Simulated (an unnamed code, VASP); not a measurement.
## One calculation of Hf16O31, two programs

```xyz
47
Lattice="-4.8135 -4.8135 3.2054 -4.8135 4.8135 3.2054 -9.6271 0.0000 -6.4108" Properties=species:S:1:pos:R:3 pbc="T T T"
Hf    0.0091   -0.0253   -0.0028
Hf   -9.6187   -0.0154   -3.2085
Hf   -4.7757   -0.0217    3.1942
Hf   -9.6189   -0.0081   -0.0012
Hf   -9.6188   -0.0183    3.2050
Hf  -14.4557   -0.0089    0.0204
Hf   -4.8549    0.0162   -3.2126
Hf   -4.8141    0.0125   -0.0034
Hf  -12.1106   -2.3388   -1.6075
Hf   -7.2385    2.4225   -1.6077
Hf  -12.0594    2.3426   -1.5980
Hf   -7.2294    2.4046    1.5990
Hf   -2.4003   -2.4241    1.5985
Hf   -7.2049   -2.4111   -1.5981
Hf   -7.2205   -2.4320    1.5966
Hf   -2.3442    2.4262    1.5960
O   -13.5131   -0.9342    1.6208
O   -13.5039    3.8449   -1.6006
O    -8.6911    3.8801    1.5945
O    -3.8568   -0.9520    1.5796
O    -8.6770   -0.9429   -1.6070
O    -8.6871   -0.9580    1.5969
O    -8.6540   -0.9367    4.8077
O   -12.9958   -3.3278   -3.1973
O    -8.1957    1.4986   -3.2229
O   -12.9688    1.4524   -3.2391
O    -8.1662    1.4657   -0.0060
O    -8.1592    1.4587    3.2071
O   -12.9851    1.4431    0.0226
O    -8.1693   -3.3494   -0.0052
O    -3.3423    1.4760    0.0130
O   -11.1232   -1.4531   -3.1985
O   -11.1339   -1.4358   -0.0170
O   -15.9015   -1.4759    0.0321
O   -11.0909   -1.4760    3.2014
O    -6.2681    3.3235    3.2051
O   -11.1059    3.3324   -0.0141
O    -6.2724   -1.4750    0.0029
O    -6.2502   -1.4713    3.1797
O   -10.5978   -3.8460   -1.6024
O    -5.7752    0.9484   -1.6028
O   -10.5577    0.9293   -1.6059
O    -5.7601    0.9257    1.6059
O   -15.3520    0.9020   -1.6086
O   -10.5567    0.9329    1.6052
O    -5.7573   -3.9018    1.6030
O   -10.5654    0.9149   -4.8144
```

Alike in both runs: task single point; functional PBE; k mesh 2 × 2 × 1; occupations gaussian, width 0.05 eV; collinear spin.

|  | VASP | unnamed code |
| --- | --- | --- |
| version | VASP 6.6.1 | unnamed code |
| potentials or method | VASP PAW PBE potentials, release 64 (Hf_pv, O) | scalar-relativistic, plane waves, PAW |
| plane-wave cutoff (eV) | 520 | 420 |
| valence electrons in the cell | 346 | 602 |

```tsv
	VASP	unnamed code	unnamed code less VASP
gap on the k mesh at the Fermi level (eV)	1.23	1.24	+0.008
rms of the force components (eV/Å)	0.031	0.002	-0.0291
```

Atom by atom the forces differ by 0.031 eV/Å (rms over components). The functional is the same, so the differences come from potentials, cutoffs and numerics. VASP's potentials hold 346 valence electrons a cell and the unnamed code's 602, so a difference there can come from the potentials and not from the codes.

The k mesh is coarse, so the values compare programs but aren't converged. Spin-orbit coupling is off throughout.

Cost of the runs:

|  | VASP | unnamed code |
| --- | --- | --- |
| wall time | not given | 129 s |
| run on | 1 MPI rank | 4 threads |
| processor | AMD EPYC 7R13 (Zen 3) | Intel Xeon 6975P-C (Granite Rapids) |
| GPUs | 1 NVIDIA H100 GPU | none |
| launch command | `mpirun -np 1 vasp_std > vasp.out` | `dft run input.yaml --threads 4 --pin off --max-ram 10240MiB --backend cpu --events-out ev --progress --plain --runs-dir out` |

Each run was timed once on a shared host, so it is rough. A run may also have computed things that aren't shown. The unnamed code was a development build. These times show the scale of the cost.
